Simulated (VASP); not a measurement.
Write the native input for VASP 6.6.1 that does the following.

| Property | Result |
| --- | --- |
| Task | relaxation of cell and atoms |
| Functional | PBE |
| Potentials or basis | VASP PAW PBE potentials, release 64 (Al, Ni, Pt) |
| Cutoff | 540 eV |
| k mesh | 6 × 6 × 6 |
| Occupations | gaussian, width 0.2 eV |
| Spin | no spin polarisation |
| Dipole correction | no |
| Second try | timeout |
| Further INCAR settings | ALGO = Normal; EDIFF = 1e-07; IBRION = 2; EDIFFG = -0.025; NSW = 80; ISIF = 3 |

The structure of Al4NiPt3 lies in POSCAR:

```
Al4NiPt3
1.0
   -3.0592123333      3.0904673112      3.0658577496
    3.0897865177     -3.0304052544      3.0363698773
    2.9947236926      2.9659166138     -3.0057956929
Al Ni Pt
4 1 3
Direct
    0.4733537655      0.4718764811      0.5046064376
    0.0251582359      0.5048275350      1.0196771179
    0.4726924090     -0.0143309833     -0.0357299197
    1.0429850724      1.0374239986      0.5457270900
    0.0191491329      1.0212132404      1.0085721925
    0.4939789433     -0.0154345241      0.5125714678
   -0.0117447835      0.4878771348      0.4864810036
    0.4844272246      0.5065471175     -0.0419053895
```

These files were run (other wordings do the same):

INCAR

```
SYSTEM = Al4NiPt3
ALGO     = Normal         ! electronic algorithm
EDIFF    = 1E-7           ! SCF threshold, eV
EDIFFG   = -0.025         ! ionic threshold
ENCUT    = 540            ! plane-wave cutoff, eV
GGA      = PE             ! functional
GGA_COMPAT= .False.      
IBRION   = 2              ! ionic algorithm
ISIF     = 3              ! what is computed and relaxed
ISMEAR   = 0              ! smearing method
KPAR     = 8            
LASPH    = .True.         ! aspherical terms in the spheres
LCHARG   = .False.        ! write CHGCAR
LREAL    = .False.        ! projectors in reciprocal space
LWAVE    = .False.        ! write WAVECAR
NELM     = 120            ! most SCF steps
NELMIN   = 4            
NSW      = 80             ! ionic steps
PREC     = Accurate       ! precision mode
SIGMA    = 0.2            ! smearing width, eV
```

KPOINTS

```
k-points
0
Gamma
  6 6 6
  0 0 0
```

Potentials or basis: VASP PAW PBE potentials, release 64 (Al, Ni, Pt).

Command:

```sh
$ cat potpaw_PBE.64/Al/POTCAR potpaw_PBE.64/Ni/POTCAR potpaw_PBE.64/Pt/POTCAR > POTCAR
$ mpirun -np 8 vasp_std > vasp.out
```

It gave:

```yaml
Relaxed_volume: 14.19 Å³/atom
Relaxed_cell: a = 5.279 Å, b = 5.282 Å, c = 5.287 Å, α = 109.45°, β = 109.49°, γ = 109.48°
Space_group_after_relaxing_to_0.1_Å: Im-3m (No. 229)
Energy_gained_by_relaxing: 143.4 meV/atom
Ionic_steps: 23
Pressure_after_relaxing: -0.2 GPa
Largest_force_after_relaxing: 0.024 eV/Å
Band_gap_on_the_k_mesh: zero (bands 26 and 27 overlap by 2.37 eV)
```

Caveat: spin-orbit coupling is left out, which moves the levels of the heavy elements.

It took 21 min on 8 MPI ranks on Intel(R) Xeon(R) Platinum 8259CL CPU @ 2.50GHz (Skylake/Cascade Lake), with other jobs on the host, peak memory 0.58 GiB a rank.
